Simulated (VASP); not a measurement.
Wanted: the native input for a VASP 6.6.1 run.

```yaml
Task: single point
Functional: PBEsol
Potentials_or_basis: VASP PAW PBE potentials, release 64 (Cr_pv)
Cutoff: 500 eV
k_mesh: 14 × 14 × 14
Occupations: gaussian, width 0.1 eV
Spin: no spin polarisation
Dipole_correction: no
Further_INCAR_settings: ALGO = Normal; EDIFF = 1e-06; NBANDS = 19
```

The structure of Cr lies in POSCAR:

```
Cr
1.0
    2.7569388066      0.0000000000      0.0000000000
    0.0000000000      2.7569388066      0.0000000000
    0.0000000000      0.0000000000      2.7569388066
Cr
2
Direct
    0.0000000000      0.0000000000      0.0000000000
    0.5000000000      0.5000000000      0.5000000000
```

The input as run:

INCAR

```
SYSTEM = Cr
PREC = Accurate ; ENCUT = 500
EDIFF = 1E-6 ; ISMEAR = 0
SIGMA = 0.1 ; LREAL = .False.
LASPH = .True. ; NELM = 120
ALGO = Normal ; ISIF = 2
LWAVE = .False. ; LCHARG = .False.
GGA = PS ; NBANDS = 19
GGA_COMPAT = .False.
```

KPOINTS

```
regular mesh
0
Gamma
  14 14 14
  0 0 0
```

Potentials or basis: VASP PAW PBE potentials, release 64 (Cr_pv).

Run with:

```sh
$ cat potpaw_PBE.64/Cr_pv/POTCAR > POTCAR
$ mpirun -np 1 vasp_std > vasp.out
```

Results of the run:

```json
{
  "Pressure": "19.4 GPa",
  "Band gap on the k mesh": "zero (bands 12 and 13 overlap by 1.76 eV)"
}
```

Caveat: the cell stands under pressure; the PAW data sets were made with another functional, which shifts forces and pressure a little; the run has no spin polarisation.

It took 40 s on 1 thread of Intel(R) Xeon(R) Processor (Emerald Rapids), with other jobs on the host, peak memory 0.15 GiB.
